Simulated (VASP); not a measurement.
Write the native input for VASP 6.6.1 that does the following.

```
Task                   : single point
Functional             : PBE
Potentials or basis    : VASP PAW PBE potentials, release 64 (Fe)
Cutoff                 : 600 eV
k mesh                 : 14 × 14 × 14
Occupations            : gaussian, width 0.1 eV
Spin                   : no spin polarisation
Dipole correction      : no
Further INCAR settings : ALGO = Normal; EDIFF = 1e-06; NBANDS = 10
```

The structure of Fe lies in POSCAR:

```
Fe
1.0
   -1.4333000000      1.4333000000      1.4333000000
    1.4333000000     -1.4333000000      1.4333000000
    1.4333000000      1.4333000000     -1.4333000000
Fe
1
Direct
    0.0000000000      0.0000000000      0.0000000000
```

The input as run:

INCAR

```
  ALGO = Normal
  EDIFF = 1E-6
  ENCUT = 600
  GGA = PE
  GGA_COMPAT = False
  ISIF = 2
  ISMEAR = 0
  LASPH = True
  LCHARG = False
  LREAL = False
  LWAVE = False
  NBANDS = 10
  NELM = 120
  PREC = Accurate
  SIGMA = 0.1
```

KPOINTS

```
k-points
0
Gamma
  14 14 14
```

Potentials or basis: VASP PAW PBE potentials, release 64 (Fe).

Command:

```sh
$ cat potpaw_PBE.64/Fe/POTCAR > POTCAR
$ mpirun -np 1 vasp_std > vasp.out
```

Results of the run:

```
Pressure               : -24.0 GPa
Band gap on the k mesh : zero (band 4 reaches 6.37 eV, above the bottom of band 5 at 4.73 eV)
```

Caveat: the run has no spin polarisation.

Run time: 19 s on 1 thread of Intel Xeon 8259CL, with other jobs on the host, peak memory 0.13 GiB.
